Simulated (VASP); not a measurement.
Wanted: the native input for a VASP 6.6.1 run.

* Task: single point
* Functional: r2SCAN
* Potentials or basis: VASP PAW PBE potentials, release 64 (Si, O)
* Cutoff: 520 eV
* k mesh: 8 × 8 × 8
* Occupations: gaussian, width 0.02 eV
* Spin: no spin polarisation
* Dipole correction: no
* Further INCAR settings: ALGO = Normal; EDIFF = 1e-07; NBANDS = 25

SiO2:

```
Si O
1.0
    -2.18283    2.18283    3.68017
     2.18283   -2.18283    3.68017
     2.18283    2.18283   -3.68017
Si O
2 4
Cartesian
  0.0000 0.0000 0.0000
  0.0000 2.1828 1.8401
  0.7423 1.0914 0.9200
  1.0914 2.9251 2.7601
  -1.0914 1.4405 2.7601
  -0.7423 3.2742 0.9200
```

The input as run:

POSCAR

```
SiO2
1.0
   -2.1828266148      2.1828266148      3.6801706085
    2.1828266148     -2.1828266148      3.6801706085
    2.1828266148      2.1828266148     -3.6801706085
Si O
2 4
Direct
    0.0000000000      0.0000000000      0.0000000000
    0.7500000000      0.2500000000      0.5000000000
    0.3750000000      0.2950273391      0.4200273391
    1.0450273391      0.6250000000      0.9200273391
    0.7049726609      0.1250000000      0.0799726609
    0.8750000000     -0.0450273391      0.5799726609
```

INCAR.step1

```
ALGO = Normal
EDIFF = 1E-4
ENCUT = 520
GGA = PE
ISMEAR = 0
LASPH = T
LCHARG = F
LREAL = F
LWAVE = T
NBANDS = 25
NELM = 100
PREC = Accurate
SIGMA = 0.02
```

INCAR.step2

```
ALGO = Normal
EDIFF = 1E-7
ENCUT = 520
ISIF = 2
ISMEAR = 0
ISTART = 1
LASPH = T
LCHARG = F
LMIXTAU = T
LREAL = F
LWAVE = F
METAGGA = R2SCAN
NBANDS = 25
NELM = 100
PREC = Accurate
SIGMA = 0.02
```

KPOINTS

```
k-points
0
Gamma
  8 8 8
```

Potentials or basis: VASP PAW PBE potentials, release 64 (Si, O).

Launch:

```sh
$ cat potpaw_PBE.64/Si/POTCAR potpaw_PBE.64/O/POTCAR > POTCAR
$ cp INCAR.step1 INCAR
$ mpirun -np 1 vasp_std > vasp.out
$ cp INCAR.step2 INCAR
$ mpirun -np 1 vasp_std > vasp.out
```

Results of the run:

```
Pressure               : 8.4 GPa
Largest force          : 0.021 eV/Å
Band gap on the k mesh : 7.27 eV (least direct gap 7.47 eV)
```

Caveat: the cell stands under pressure; the PAW data sets were made with another functional, which shifts forces and pressure a little.

Wall time 4.3 min on 1 thread of Intel(R) Xeon(R) Platinum 8488C (Sapphire Rapids), with other jobs on the host, peak memory 0.25 GiB.
